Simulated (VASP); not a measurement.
Te:

```
CELL_PARAMETERS angstrom
0.00000 3.23500 3.23500
3.23500 0.00000 3.23500
3.23500 3.23500 0.00000
ATOMIC_POSITIONS crystal
Te 0.00000 0.00000 0.00000
Te 0.25000 0.25000 0.25000
```

This isn't the form of Te at room conditions, which is trigonal, of chains.

```yaml
Program: VASP 6.6.1
Task: relaxation of cell and atoms
Functional: PBE
Potentials_or_basis: VASP PAW PBE potentials, release 64 (Te)
Cutoff: 500 eV
k_mesh: 6 × 6 × 6
Occupations: fermi-dirac, width 0.02 eV
Spin: no spin polarisation
```

At the start: pressure 16.2 GPa; volume 33.86 Å³/atom.

Q: How do energy, volume and symmetry change on relaxing?

A: Over 4 steps the energy falls by 473.1 meV/atom and the volume is 46.37 Å³/atom (+37.0 %); space group Fd-3m (No. 227, to 0.1 Å) before and after.

Step by step:
```tsv
step	energy change (eV)	largest force (eV/Å)	pressure (GPa)	volume (Å³)
1	0.0000	0.0000	16.16	67.71
2	-0.7995	0.0000	-2.84	107.00
3	-0.9458	0.0000	0.21	91.87
4	-0.9462	0.0000	-0.05	92.75
```

Final structure:
```
Te
1.0
     0.00000    3.59272    3.59272
     3.59272    0.00000    3.59272
     3.59272    3.59272    0.00000
Te
2
Direct
  0.00000 0.00000 0.00000
  0.25000 0.25000 0.25000
```

Caveat: the volume moved by over 15 % at a fixed basis, so the end points are rough.

Cost: the PBE cell relaxation behind this (2 atoms in its input) took 40 s of wall time on one MPI rank of Intel Xeon 8481C. The command was `mpirun -np 1 vasp_std > vasp.out`. The host was shared with other jobs.
